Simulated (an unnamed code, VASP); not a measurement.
InP in VASP and in the unnamed code

```
In P
1.0
     0.06266    2.95737    2.95737
     2.95737    0.06266    2.95737
     2.95737    2.95737    0.06266
In P
1 1
Cartesian
  0.0109 0.0109 0.0109
  1.4835 1.4835 1.4835
```

Change from the starting cell: epitaxial_111 strain -2.0%.

Alike in both runs: task single point; functional r2SCAN; k mesh 8 × 8 × 8; occupations fermi-dirac, width 0.02 eV; non-collinear spin, spin-orbit coupling.

```csv
,VASP,unnamed code
version,VASP 6.6.1,unnamed code
potentials or method,"VASP PAW PBE potentials, release 64 (In_d, P)","plane waves, PAW"
plane-wave cutoff (eV),520,500
valence electrons in the cell,18,18
```

|  | VASP | unnamed code | unnamed code less VASP |
| --- | --- | --- | --- |
| pressure (GPa) | 1.8 | 2.0 | +0.15 |
| traceless stress, the component that is largest in VASP (GPa) | -1.03 | -1.02 | +0.008 |
| net moment per atom (μB) | 0.00 | 0.00 | 0.000 |

VASP's potentials were made for PBE, not for r2SCAN.

How long it took:

- unnamed code: 11 s of wall time on 1 NVIDIA H100 GPU, with 2 threads of an AMD EPYC 7R13 (Zen 3).

Each time is that of a single run on a shared host, so it is rough. A run may also have computed things that aren't shown. The unnamed code was a development build.
